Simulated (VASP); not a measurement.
# Ga32N31Cl (a cell with a defect) in VASP: single point with PBEsol

Aim: the single point of Ga32N31Cl (a cell with a defect) with PBEsol.

All numbers are computed with VASP 6.6.1; they aren't measurements. Logs are shortened: lines on timing, memory, paths and dates and some standing lists are left out, and cuts for length are marked.

**1. The cell of the first run**

The cell holds a defect, 64 atoms: a = 8.996 Å, b = 8.996 Å, c = 8.996 Å, α = 90.00°, β = 90.00°, γ = 90.00°.

**2. Single point, PBEsol**

File INCAR:

```
  PREC = Accurate
  ENCUT = 520
  EDIFF = 1E-6
  ISMEAR = -1
  SIGMA = 0.05
  LREAL = Auto
  LASPH = True
  NELM = 120
  ALGO = Normal
  ISIF = 2
  LWAVE = False
  LCHARG = False
  GGA = PS
  NELECT = 576.0
  ISYM = 0
  NBANDS = 327
  GGA_COMPAT = False
```

File KPOINTS:

```
Automatic mesh
0
Gamma
  1 1 1
  0.25 0.25 0.25
```

File POSCAR:

```
Ga32N31Cl
1.0
    8.9962420000      0.0000000000      0.0000000000
    0.0000000000      8.9962420000      0.0000000000
    0.0000000000      0.0000000000      8.9962420000
Ga N Cl
32 31 1
Direct
    0.0004830000      0.0006430000      0.0009190000
    0.0035760000      0.0037710000      0.4991600000
    0.0035710000      0.4988940000      0.0040320000
    0.0017970000      0.5002120000      0.5005130000
    0.4987090000      0.0037520000      0.0040250000
    0.5000540000      0.0019690000      0.5005130000
    0.5000540000      0.5002030000      0.0022730000
    0.4740930000      0.4742740000      0.4745420000
    0.2496350000      0.2498220000      0.0008040000
    0.2463630000      0.2465330000      0.4990720000
    0.2465740000      0.7515120000      0.0040380000
    0.2483050000      0.7501610000      0.5005180000
    0.7513450000      0.2467300000      0.0040330000
    0.7499880000      0.2484920000      0.5005160000
    0.7501430000      0.7503310000      0.0025000000
    0.7757390000      0.7758930000      0.4751630000
    0.2496520000      0.0005450000      0.2501000000
    0.2465670000      0.0037630000      0.7518000000
    0.2463480000      0.4987830000      0.2468220000
    0.2483060000      0.5002190000      0.7504390000
    0.7513410000      0.0037610000      0.2470290000
    0.7501300000      0.0022020000      0.7505840000
    0.7499880000      0.5002240000      0.2487570000
    0.7756890000      0.4749580000      0.7761710000
    0.0003670000      0.2498130000      0.2500970000
    0.0035570000      0.2467440000      0.7517980000
    0.0035970000      0.7515180000      0.2470260000
    0.0020370000      0.7503220000      0.7505770000
    0.4986200000      0.2465180000      0.2468140000
    0.5000660000      0.2484740000      0.7504340000
    0.5000630000      0.7501680000      0.2487680000
    0.4747440000      0.7758640000      0.7761760000
    0.1250610000      0.1252240000      0.1255040000
    0.1249680000      0.1251500000      0.6255060000
    0.1249620000      0.6252170000      0.1254200000
    0.1250080000      0.6251960000      0.6254840000
    0.6250480000      0.1251410000      0.1254210000
    0.6250450000      0.1251670000      0.6254760000
    0.6250370000      0.6251970000      0.1254490000
    0.3747970000      0.3749660000      0.1251670000
    0.3716790000      0.3718430000      0.6261630000
    0.3748900000      0.8753620000      0.1257560000
    0.3718930000      0.8782340000      0.6246940000
    0.8751900000      0.3750490000      0.1257390000
    0.8780690000      0.3720540000      0.6247060000
    0.8752880000      0.8754610000      0.1253420000
    0.8782890000      0.8784540000      0.6265760000
    0.3748160000      0.1248640000      0.3752710000
    0.3748910000      0.1254730000      0.8756330000
    0.3716660000      0.6258960000      0.3721110000
    0.3718780000      0.6244000000      0.8785340000
    0.8751850000      0.1254850000      0.3753440000
    0.8752770000      0.1250300000      0.8757270000
    0.8780860000      0.6244010000      0.3723130000
    0.8782900000      0.6263260000      0.8787350000
    0.1246990000      0.3749680000      0.3752670000
    0.1252910000      0.3750560000      0.8756330000
    0.1252960000      0.8753620000      0.3753450000
    0.1248950000      0.8754460000      0.8757250000
    0.6257120000      0.3718420000      0.3721150000
    0.6242440000      0.3720350000      0.8785160000
    0.6242600000      0.8782460000      0.3723170000
    0.6261260000      0.8784590000      0.8787380000
    0.6243530000      0.6245130000      0.6247670000
```

Potentials or basis: VASP PAW PBE potentials, release 64 (Ga_d, N, Cl).

On the command line:

```console
> cat potpaw_PBE.64/Ga_d/POTCAR potpaw_PBE.64/N/POTCAR potpaw_PBE.64/Cl/POTCAR > POTCAR
> mpirun -np 1 vasp_std > vasp.out
```

OUTCAR:

```text
PREC = Accurate
   ENCUT = 520
   EDIFF = 1E-6
   ISMEAR = -1
   LREAL = Auto
   LASPH = True
   NELM = 120
   ISIF = 2
   GGA = PS
   NELECT = 576.0
   ISYM = 0

 ion  position               nearest neighbor table
   1  0.000  0.001  0.001-  33 1.94  53 1.95  46 1.95  59 1.95
   2  0.004  0.004  0.499-  34 1.92  52 1.94  58 1.94  47 1.96  16 2.91
   3  0.004  0.499  0.004-  35 1.92  44 1.94  57 1.94  55 1.96  24 2.91
   4  0.002  0.500  0.501-  36 1.94  56 1.94  45 1.95  54 1.95
   5  0.499  0.004  0.004-  37 1.92  49 1.94  42 1.94  63 1.96  32 2.91
   6  0.500  0.002  0.501-  38 1.94  48 1.94  43 1.95  62 1.95
   7  0.500  0.500  0.002-  39 1.94  40 1.94  51 1.95  61 1.95
   8  0.474  0.474  0.475-  41 1.89  60 1.89  50 1.89  64 2.34  19 2.91  10 2.91  29 2.91
   9  0.250  0.250  0.001-  33 1.94  40 1.95  57 1.95  49 1.95
  10  0.246  0.247  0.499-  34 1.92  56 1.94  48 1.94  41 1.96   8 2.91
  11  0.247  0.752  0.004-  35 1.92  42 1.94  59 1.94  51 1.96  32 2.91
  12  0.248  0.750  0.501-  36 1.94  58 1.94  43 1.95  50 1.95
  13  0.751  0.247  0.004-  37 1.92  44 1.94  53 1.94  61 1.96  24 2.91
  14  0.750  0.248  0.501-  38 1.94  52 1.94  45 1.95  60 1.95
  15  0.750  0.750  0.002-  46 1.94  39 1.94  63 1.95  55 1.95
  16  0.776  0.776  0.475-  47 1.89  62 1.89  54 1.89  64 2.35   2 2.91  27 2.91  21 2.91
  17  0.250  0.001  0.250-  33 1.94  48 1.95  42 1.95  58 1.95
  18  0.247  0.004  0.752-  34 1.92  49 1.94  59 1.94  43 1.96  32 2.91
  19  0.246  0.499  0.247-  35 1.92  56 1.94  40 1.94  50 1.96   8 2.91
  20  0.248  0.500  0.750-  36 1.94  57 1.94  51 1.95  41 1.95
  21  0.751  0.004  0.247-  37 1.92  52 1.94  46 1.94  62 1.96  16 2.91
  22  0.750  0.002  0.751-  53 1.94  38 1.94  63 1.95  47 1.95
  23  0.750  0.500  0.249-  39 1.94  44 1.94  54 1.95  60 1.95
  24  0.776  0.475  0.776-  55 1.89  61 1.89  45 1.89  64 2.35   3 2.91  26 2.91  13 2.91
  25  0.000  0.250  0.250-  33 1.94  56 1.95  52 1.95  44 1.95
  26  0.004  0.247  0.752-  34 1.92  57 1.94  53 1.94  45 1.96  24 2.91
  27  0.004  0.752  0.247-  35 1.92  58 1.94  46 1.94  54 1.96  16 2.91
  28  0.002  0.750  0.751-  59 1.94  36 1.94  47 1.95  55 1.95
  29  0.499  0.247  0.247-  37 1.92  48 1.94  40 1.94  60 1.96   8 2.91
  30  0.500  0.248  0.750-  38 1.94  49 1.94  61 1.95  41 1.95
  31  0.500  0.750  0.249-  39 1.94  42 1.94  62 1.95  50 1.95
  32  0.475  0.776  0.776-  63 1.89  51 1.89  43 1.89  64 2.35   5 2.91  11 2.91  18 2.91
  33  0.125  0.125  0.126-   1 1.94  17 1.94   9 1.94  25 1.94
  34  0.125  0.125  0.626-   2 1.92  10 1.92  18 1.92  26 1.92
  35  0.125  0.625  0.125-   3 1.92  19 1.92  27 1.92  11 1.92
  36  0.125  0.625  0.625-   4 1.94  28 1.94  12 1.94  20 1.94
  37  0.625  0.125  0.125-   5 1.92  29 1.92  13 1.92  21 1.92
  38  0.625  0.125  0.625-   6 1.94  22 1.94  14 1.94  30 1.94
[... 24 lines left out ...]
  63  0.626  0.878  0.879-  32 1.89  22 1.95  15 1.95   5 1.96
  64  0.624  0.625  0.625-   8 2.34  24 2.35  32 2.35  16 2.35

IMPORTANT INFORMATION: All symmetrisations will be switched off!
NOSYMM: (Re-)initialisation of all symmetry stuff for point group C_1.

----------------------------------------------------------------------------------------

                                     Primitive cell

  volume of cell :     728.0872

  direct lattice vectors                    reciprocal lattice vectors
     8.996242000  0.000000000  0.000000000     0.111157526  0.000000000  0.000000000
     0.000000000  8.996242000  0.000000000     0.000000000  0.111157526  0.000000000
     0.000000000  0.000000000  8.996242000     0.000000000  0.000000000  0.111157526

  length of vectors
     8.996242000  8.996242000  8.996242000     0.111157526  0.111157526  0.111157526

  position of ions in fractional coordinates (direct lattice)
     0.000483000  0.000643000  0.000919000
     0.003576000  0.003771000  0.499160000
     0.003571000  0.498894000  0.004032000
     0.001797000  0.500212000  0.500513000
     0.498709000  0.003752000  0.004025000
     0.500054000  0.001969000  0.500513000
[... 56 lines left out ...]
     0.626126000  0.878459000  0.878738000
     0.624353000  0.624513000  0.624767000

  ion indices of the primitive-cell ions
   primitive index   ion index
                 1           1
                 2           2
                 3           3
                 4           4
                 5           5
                 6           6
[... 56 lines left out ...]
                63          63
                64          64

----------------------------------------------------------------------------------------

 KPOINTS: Automatic mesh

Automatic generation of k-mesh.
 Grid dimensions read from file:
 generate k-points for:    1    1    1

 Generating k-lattice:

  Cartesian coordinates                     Fractional coordinates (reciprocal lattice)
     0.111157526  0.000000000  0.000000000     1.000000000  0.000000000  0.000000000
     0.000000000  0.111157526  0.000000000     0.000000000  1.000000000  0.000000000
     0.000000000  0.000000000  0.111157526     0.000000000  0.000000000  1.000000000

  Length of vectors
     0.111157526  0.111157526  0.111157526

  Shift w.r.t. Gamma in fractional coordinates (k-lattice)
     0.250000000  0.250000000  0.250000000

 Subroutine IBZKPT returns following result:
 ===========================================

 Found      4 irreducible k-points:

 Following reciprocal coordinates:
            Coordinates               Weight
  0.250000  0.250000  0.250000      2.000000
 -0.250000  0.250000  0.250000      2.000000
 -0.250000 -0.250000  0.250000      2.000000
  0.250000 -0.250000  0.250000      2.000000
   k-points           NKPTS =      4   k-points in BZ     NKDIM =      4   number of bands    NBANDS=    327
   number of dos      NEDOS =    301   number of ions     NIONS =     64
   total plane-waves  NPLWV = 343000
   dimension x,y,z NGX =    70 NGY =   70 NGZ =   70
   dimension x,y,z NGXF=   140 NGYF=  140 NGZF=  140
   ions per type =              32  31   1
   NGX,Y,Z   is equivalent  to a cutoff of  12.94, 12.94, 12.94 a.u.
   NGXF,Y,Z  is equivalent  to a cutoff of  25.87, 25.87, 25.87 a.u.
 SYSTEM =  unknown system
   PREC   = accura    normal or accurate (medium, high low for compatibility)
   ISTART =      0    job   : 0-new  1-cont  2-samecut
   ICHARG =      2    charge: 1-file 2-atom 10-const
   ISPIN  =      1    spin polarized calculation?
   LNONCOLLINEAR =      F non collinear calculations
   LSORBIT =      F    spin-orbit coupling
   LASPH  =      T    aspherical Exc in radial PAW
   ENCUT  =  520.0 eV  38.22 Ry    6.18 a.u.  16.73 16.73 16.73*2*pi/ulx,y,z
   NELM   =    120;   NELMIN=  2; NELMDL= -5     # of ELM steps
   EDIFF  = 0.1E-05   stopping-criterion for ELM
   LREAL  =      T    real-space projection
   EDIFFG = 0.1E-04   stopping-criterion for IOM
   NSW    =      0    number of steps for IOM
   IBRION =     -1    ionic relax: 0-MD 1-quasi-New 2-CG
   NFREE  =      0    steps in history (QN), initial steepest desc. (CG)
   ISIF   =      2    stress and relaxation
   ISYM   =      0    0-nonsym 1-usesym 2-fastsym
   POTIM  = 0.5000    time-step for ionic-motion
   TEBEG  =    0.0;   TEEND  =   0.0 temperature during run
   PSTRESS=    0.0 pullay stress
   NELECT =     576.0000    total number of electrons
   NUPDOWN=      -1.0000    fix difference up-down
   EMIN   =  10.00;   EMAX   =-10.00  energy-range for DOS
   EFERMI =   0.00;   METHOD = LEGACY
   ISMEAR =    -1;   SIGMA  =   0.05  broadening in eV -4-tet -1-fermi 0-gaus
   EFERMI_NEDOS =   21; number of points for ismear=-14 and -15
   IALGO  =     38    algorithm
   IMIX   =      4    mixing-type and parameters
     AMIX     =   0.40;   BMIX     =  1.00
     AMIX_MAG =   1.60;   BMIX_MAG =  1.00
  volume/ion in A,a.u.               =      11.38        76.77
  Fermi-wavevector in a.u.,A,eV,Ry     =   1.514100  2.861234 31.191336  2.292498
  Thomas-Fermi vector in A             =   2.623803
   LORBIT       =      0    0 simple, 1 ext, 2 COOP (PROOUT), +10 PAW based schemes
   GGA     = PS    functional components
   LHFCALC =     F    Hartree Fock is set to
   AEXX    =    0.0000 exact exchange contribution
   IVDW    =     0    specifies the selected vdW correction
   LEPSILON=     F    determine dielectric tensor
   LRPA    =     F    only Hartree local field effects (RPA)
 non-spin polarized calculation
  energy-cutoff  :      520.00
  volume of cell :      728.09
 maximum number of plane-waves:     19627
 NGX is ok and might be reduce to    70
   NGX = 33   NGY = 33   NGZ = 33

 number of electron     575.9999931 magnetization

 Free energy of the ion-electron system (eV)
  ---------------------------------------------------
  ext. energy  EPLUGINS =         0.00000000
  ---------------------------------------------------
  free energy    TOTEN  =      -425.12812983 eV

  energy without entropy =     -425.12812983  energy(sigma->0) =     -425.12812983

 E-fermi :   6.4542     XC(G=0): -11.9349

 val. band max:        5.1573468762   @ k =   0.2500  -0.2500   0.2500
 cond. band min:       8.1729009722   @ k =   0.2500   0.2500   0.2500
 fundamental gap:      3.0155540960
 Fermi energy:         6.4541697289

 k-point     1 :       0.2500    0.2500    0.2500
  band No.  band energies     occupation
      1     -12.1248      2.00000
      2     -10.4995      2.00000
      3     -10.2007      2.00000
      4     -10.2006      2.00000
      5     -10.1287      2.00000
      6      -9.9903      2.00000
[... 1201 lines left out ...]
    299      10.0133      0.00000
    300      10.2564      0.00000
 [bands above 300 left out]

------------------------ aborting loop because EDIFF is reached ----------------------------------------

  FORCE on cell =-STRESS in cart. coord.  units (eV):
  Direction    XX          YY          ZZ          XY          YZ          ZX
  --------------------------------------------------------------------------------------
  -------------------------------------------------------------------------------------
  Total       -7.1028639     -7.1047634     -7.1044211      0.1327136      0.1246869      0.1334860
  in kB      -15.6300614    -15.6342413    -15.6334882      0.2920403      0.2743772      0.2937399
  external PRESSURE =     -15.6325970 kB  Pullay stress =       0.0000000 kB

 VOLUME and BASIS-vectors are now :
 -----------------------------------------------------------------------------
  energy-cutoff  :      520.00
  volume of cell :      728.09
      direct lattice vectors                 reciprocal lattice vectors
     8.996242000  0.000000000  0.000000000     0.111157526  0.000000000  0.000000000
     0.000000000  8.996242000  0.000000000     0.000000000  0.111157526  0.000000000
     0.000000000  0.000000000  8.996242000     0.000000000  0.000000000  0.111157526

 POSITION                                       TOTAL-FORCE (eV/Angst)
 -----------------------------------------------------------------------------------
      0.00435      0.00578      0.00827        -0.002283     -0.002010      0.001029
      0.03217      0.03392      4.49056        -0.001718     -0.003037     -0.005881
      0.03213      4.48817      0.03627        -0.002356     -0.008194     -0.003726
      0.01617      4.50003      4.50274        -0.001212     -0.004263     -0.006199
      4.48651      0.03375      0.03621        -0.006623     -0.002509     -0.002075
      4.49861      0.01771      4.50274        -0.004126     -0.003276     -0.005946
[... 56 lines left out ...]
      5.63278      7.90283      7.90534        -0.019312     -0.013645     -0.013662
      5.61683      5.61827      5.62056         0.042096      0.044319      0.043513
 -----------------------------------------------------------------------------------
    total drift:                                0.001985      0.007020      0.009954

  FREE ENERGIE OF THE ION-ELECTRON SYSTEM (eV)
  ---------------------------------------------------
  free  energy   TOTEN  =      -425.1281298321 eV

  energy  without entropy=     -425.1281298321  energy(sigma->0) =     -425.12812983
```

Wall time 1.8 h (1 thread of Intel Xeon 8259CL, shared host); peak memory 1.1 GiB.

What came out:

| Property | Result |
| --- | --- |
| Free energy | -425.1281 eV |
| Largest force | 0.075 eV/Å |

Forces in eV/Å, atoms in the order of the input:
```
Ga  -0.002 -0.002  0.001
Ga  -0.002 -0.003 -0.006
Ga  -0.002 -0.008 -0.004
Ga  -0.001 -0.004 -0.006
Ga  -0.007 -0.003 -0.002
Ga  -0.004 -0.003 -0.006
Ga  -0.005 -0.004 -0.005
Ga  -0.020 -0.021 -0.022
Ga  -0.004 -0.003 -0.001
Ga  -0.002 -0.003 -0.003
Ga  -0.004  0.006  0.000
Ga  -0.010 -0.006 -0.006
Ga   0.007 -0.004 -0.001
Ga  -0.006 -0.009 -0.006
Ga  -0.001 -0.002 -0.001
Ga   0.003  0.002 -0.024
Ga  -0.006 -0.002 -0.004
Ga  -0.003 -0.001  0.004
Ga  -0.003 -0.002 -0.004
Ga  -0.011 -0.006 -0.003
Ga   0.008  0.001 -0.006
Ga   0.000 -0.004  0.000
Ga  -0.005 -0.007 -0.010
Ga   0.006 -0.029  0.002
Ga  -0.001 -0.004 -0.006
Ga   0.003 -0.005  0.006
Ga   0.000  0.006 -0.006
Ga  -0.002 -0.002  0.001
Ga  -0.004 -0.002 -0.003
Ga  -0.008 -0.010 -0.005
Ga  -0.007 -0.006 -0.010
Ga  -0.025  0.004  0.003
N    0.001  0.001  0.001
N    0.003  0.004  0.002
N    0.005  0.002  0.004
N    0.002  0.001  0.000
N    0.002  0.003  0.003
N   -0.001  0.004  0.001
N    0.000  0.002  0.004
N    0.005  0.005  0.001
N    0.012  0.012  0.010
N    0.003 -0.001 -0.003
N    0.019  0.006  0.004
N   -0.001  0.004 -0.001
N    0.004  0.022  0.004
N    0.003  0.003  0.005
N   -0.014 -0.012 -0.021
N    0.004  0.002  0.004
N    0.003 -0.001  0.000
N    0.012  0.009  0.014
N    0.020  0.002  0.006
N   -0.001 -0.002  0.003
N    0.003  0.006  0.003
N    0.005  0.004  0.021
N   -0.014 -0.020 -0.013
N    0.001  0.005  0.004
N   -0.002  0.004  0.000
N   -0.001  0.000  0.003
N    0.004  0.003  0.003
N    0.010  0.012  0.013
N    0.003  0.022  0.007
N    0.001  0.006  0.022
N   -0.019 -0.014 -0.014
Cl   0.042  0.044  0.044
```

Levels at points of the mesh, in eV from the Fermi level:
```csv
k point,band 285,band 286,band 287,band 288,band 289,band 290,band 291,band 292
"(0.25, 0.25, 0.25)",-1.68,-1.67,-1.30,-1.30,1.72,2.44,2.94,2.94
```

Caveat: the cell carries a net charge on a neutralising background, which shifts energy and pressure; the cell is charged against a uniform background, so pressure and absolute levels hang on convention; the PAW data sets were made with another functional, which shifts forces and pressure a little.
